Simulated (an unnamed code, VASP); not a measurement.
## Two plane-wave programs on Mo4C3

INCAR

```
SYSTEM = Mo4C3
PREC = Accurate ; ENCUT = 520
EDIFF = 1E-6 ; ISMEAR = 0
SIGMA = 0.1 ; LREAL = .False.
LASPH = .True. ; NELM = 150
ALGO = Normal ; ISIF = 2
LWAVE = .False. ; LCHARG = .False.
ISPIN = 2 ; MAGMOM = 1 1 1 1 0 0 0
LORBIT = 11 ; LMAXMIX = 4
GGA = PE ; NBANDS = 47
```

The input KPOINTS:

```
Automatic mesh
0
Gamma
  6 6 4
  0 0 0
```

Contents of POSCAR:

```
Mo4C3
1.0
    4.5587330298      0.0000000000      0.0000000000
   -2.2793665149      3.9479786129      0.0000000000
    0.0000000000      0.0000000000      4.7104743268
Mo C
4 3
Direct
    0.3333333333      0.6666666667      0.0000000000
    0.6666666667      0.3333333333      0.0000000000
    0.0000000000      0.0000000000      0.2540517890
    0.0000000000      0.0000000000      0.7459482110
    0.4115507690      0.0000000000      0.5000000000
    0.0000000000      0.4115507690      0.5000000000
    0.5884492310      0.5884492310      0.5000000000
```

Input for the unnamed code:

```yaml
crystal:
  lattice:
    - [4.5587330298, 0.0, 0.0]
    - [-2.2793665149, 3.9479786129, 0.0]
    - [0.0, 0.0, 4.7104743268]
  atoms:
    - { symbol: Mo, position: [0.3333333333, 0.6666666667, 0.0], spin: 1.0 }
    - { symbol: Mo, position: [0.6666666667, 0.3333333333, 0.0], spin: 1.0 }
    - { symbol: Mo, position: [0.0, 0.0, 0.254051789], spin: 1.0 }
    - { symbol: Mo, position: [0.0, 0.0, 0.745948211], spin: 1.0 }
    - { symbol: C, position: [0.411550769, 0.0, 0.5] }
    - { symbol: C, position: [0.0, 0.411550769, 0.5] }
    - { symbol: C, position: [0.588449231, 0.588449231, 0.5] }
basis:
  ecutwfc: 420
kpoints:
  mp_grid: { grid: [6, 6, 4] }
hamiltonian:
  xc: pbe
scf:
  occupations: { method: gaussian, width: 0.1 }
  lower_state_search: "off"
output:
  forces: true
  stress: true
  eigenvalues: true
  populations: true
magnetization:
  spin_polarized: true
```

Alike in both runs: task single point; functional PBE; k mesh 6 × 6 × 4; occupations gaussian, width 0.1 eV; collinear spin.

```csv
,VASP,unnamed code
version,VASP 6.6.1,unnamed code
potentials or method,"VASP PAW PBE potentials, release 64 (Mo_sv, C)","scalar-relativistic, plane waves, PAW"
plane-wave cutoff (eV),520,420
valence electrons in the cell,68,68
```

|  | VASP | unnamed code | unnamed code less VASP |
| --- | --- | --- | --- |
| gap on the k mesh at the Fermi level (eV) | none | none | - |
| pressure (GPa) | 0.5 | -0.1 | -0.53 |
| traceless stress, the component that is largest in VASP (GPa) | 0.16 | -0.12 | -0.283 |
| rms of the force components (eV/Å) | 0.013 | 0.004 | -0.0091 |
| net moment per atom (μB) | 0.00 | 0.00 | 0.000 |

Atom by atom the forces differ by 0.015 eV/Å (rms over components). A gap of «none» marks a metal or a gap that the smearing closes. The functional is the same, so the differences come from potentials, cutoffs and numerics. The unnamed code's warnings: seeded moment not kept.

How long it took:

- unnamed code: 13 s of wall time on 1 thread of an Intel Xeon 6975P-C (Granite Rapids), started by `dft run input.yaml --threads 1 --pin off --max-ram 2560MiB --backend cpu --events-out ev --progress --plain --runs-dir out`.

Each time is that of a single run on a host shared with other jobs, which can slow it. A run may also have computed things that aren't shown. The unnamed code was a development build.
